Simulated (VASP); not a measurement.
Set up this calculation in VASP 6.6.1, as the native input.

```
Task                   : single point
Functional             : PBEsol
Potentials or basis    : VASP PAW PBE potentials, release 64 (Sc_sv, Al, N)
Cutoff                 : 600 eV
k mesh                 : 4 × 4 × 2
Occupations            : gaussian, width 0.02 eV
Spin                   : no spin polarisation
Dipole correction      : no
Further INCAR settings : ALGO = Normal; EDIFF = 1e-06; NBANDS = 54
```

The structure of ScAl3N4 lies in POSCAR:

```
ScAl3N4
1.0
    5.0697972049     -2.9220749810     -0.0111668969
   -3.3873453012     -0.0331710253     -4.2215442753
    3.4332970438      5.9367103839      0.0073025404
Sc Al N
2 6 8
Direct
    0.3278908664      0.0024775237     -0.0049522808
    0.9221091336      0.4975224763      0.1299522808
    0.8277933998     -0.0061592536      0.2563122214
    0.3356712195      0.0055869283      0.5031063748
    0.8364246626      0.0003829140      0.7417252218
    0.4135753374      0.4996170860      0.3832747782
    0.9143287805      0.4944130717      0.6218936252
    0.4222066002      0.5061592536      0.8686877786
    0.5678679000      0.5126176296      0.1303939060
    0.0870468762      0.4932661746      0.3910830710
    0.5908989616      0.5037010204      0.6238537315
    0.0842911024      0.4909035568      0.8573169429
    0.6821321000     -0.0126176296     -0.0053939060
    0.1657088976      0.0090964432      0.2676830571
    0.6591010384     -0.0037010204      0.5011462685
    0.1629531238      0.0067338254      0.7339169290
```

These files were run (other wordings do the same):

INCAR

```
SYSTEM = ScAl3N4
PREC     = Accurate       ! precision mode
ENCUT    = 600            ! plane-wave cutoff, eV
EDIFF    = 1E-6           ! SCF threshold, eV
ISMEAR   = 0              ! smearing method
SIGMA    = 0.02           ! smearing width, eV
LREAL    = .False.        ! projectors in reciprocal space
LASPH    = .True.         ! aspherical terms in the spheres
NELM     = 120            ! most SCF steps
ALGO     = Normal         ! electronic algorithm
ISIF     = 2              ! what is computed and relaxed
LWAVE    = .False.        ! write WAVECAR
LCHARG   = .False.        ! write CHGCAR
GGA      = PS             ! functional
NBANDS   = 54             ! bands
GGA_COMPAT= .False.
```

KPOINTS

```
regular mesh
0
Gamma
  4 4 2
  0 0 0
```

Potentials or basis: VASP PAW PBE potentials, release 64 (Sc_sv, Al, N).

Run with:

```console
$ cat potpaw_PBE.64/Sc_sv/POTCAR potpaw_PBE.64/Al/POTCAR potpaw_PBE.64/N/POTCAR > POTCAR
$ mpirun -np 1 vasp_std > vasp.out
```

It gave:

| Property | Result |
| --- | --- |
| Pressure | 0.2 GPa |
| Largest force | 0.061 eV/Å |
| Band gap on the k mesh | 2.24 eV (least direct gap 2.66 eV) |

Caveat: the k points lie up to 0.49 Å⁻¹ apart; the PAW data sets were made with another functional, which shifts forces and pressure a little.

Run time: 10 min on 1 thread of Oxide Virtual Turin-like Processor, with other jobs on the host, peak memory 0.42 GiB.
